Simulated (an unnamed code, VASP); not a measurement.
AsP in VASP and in the unnamed code

```
CELL_PARAMETERS angstrom
3.43400 0.00000 0.00000
-1.71700 2.97393 0.00000
0.00000 0.00000 28.00000
ATOMIC_POSITIONS crystal
P 0.33333 0.66667 0.53546
As 0.66667 0.33333 0.46454
```

Alike in both runs: task single point; functional PBE; dispersion D3(BJ); k mesh 9 × 9 × 1; occupations gaussian, width 0.02 eV; no spin polarisation.

|  | VASP | unnamed code |
| --- | --- | --- |
| version | VASP 6.6.1 | unnamed code |
| potentials or method | VASP PAW PBE potentials, release 64 (P, As) | scalar-relativistic, plane waves, PAW |
| plane-wave cutoff (eV) | 400 | 420 |
| valence electrons in the cell | 10 | 20 |

|  | VASP | unnamed code | unnamed code less VASP |
| --- | --- | --- | --- |
| gap on the k mesh at the Fermi level (eV) | none | none | - |
| rms of the force components (eV/Å) | 2.041 | 2.038 | -0.0032 |

Atom by atom the forces differ by 0.003 eV/Å (rms over components). A gap of «none» marks a metal or a gap that the smearing closes. VASP's potentials hold 10 valence electrons a cell and the unnamed code's 20, so a difference there can come from the potentials and not from the codes.

Cost of the runs:

|  | VASP | unnamed code |
| --- | --- | --- |
| wall time | not given | 3.5 s |
| run on | 1 core | 1 thread |
| processor | Intel Xeon Platinum 8488C (Sapphire Rapids) | Intel Xeon Platinum 8559C (Emerald Rapids) |
| launch command | `mpirun -np 1 vasp_std > vasp.out` | `dft run input.yaml --threads 1 --pin off --max-ram 3072MiB --backend cpu --events-out ev --progress --plain --runs-dir out` |

Each run was timed once on a host shared with other jobs, which can slow it. A run may also have computed things that aren't shown. The unnamed code was a development build. These times show the scale of the cost.
